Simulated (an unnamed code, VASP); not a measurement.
# One calculation of MgO, two programs

```xyz
4
Lattice="3.2882 0.0000 0.0000 -1.6441 2.8477 0.0000 0.0000 0.0000 5.0344" Properties=species:S:1:pos:R:3 pbc="T T T"
Mg    0.0000    1.8985   -0.0495
Mg    1.6441    0.9492    2.4677
O     0.0000    1.8985    1.9374
O     1.6441    0.9492    4.4546
```

Alike in both runs: task single point; functional r2SCAN; k mesh 6 × 6 × 4; no spin polarisation.

|  | VASP | unnamed code |
| --- | --- | --- |
| version | VASP 6.6.1 | unnamed code |
| potentials or method | VASP PAW PBE potentials, release 64 (Mg, O) | plane waves |
| plane-wave cutoff (eV) | 660 | 500 |
| occupations | methfessel-paxton of order 1, width 0.05 eV | cold, width 0.05 eV |
| valence electrons in the cell | 16 | 32 |

```tsv
	VASP	unnamed code	unnamed code less VASP
gap on the k mesh at the Fermi level (eV)	4.21	4.22	+0.013
pressure (GPa)	-0.8	0.0	+0.79
```

VASP's potentials were made for PBE, not for r2SCAN. VASP's potentials hold 16 valence electrons a cell and the unnamed code's 32, so a difference there can come from the potentials and not from the codes.

Time and hardware:

|  | VASP | unnamed code |
| --- | --- | --- |
| wall time | not given | 2.6 s |
| run on | 1 core | 4 threads |
| processor | Intel Xeon 8259CL | Arm Neoverse N1 |
| launch command | `mpirun -np 1 vasp_std > vasp.out` | `dft run input.yaml --threads 4 --pin off --max-ram 3686MiB --backend cpu --events-out ev --progress --plain --runs-dir out` |

Each run was timed once on a shared host, so it is rough. A run may also have computed things that aren't shown. The unnamed code was a development build.
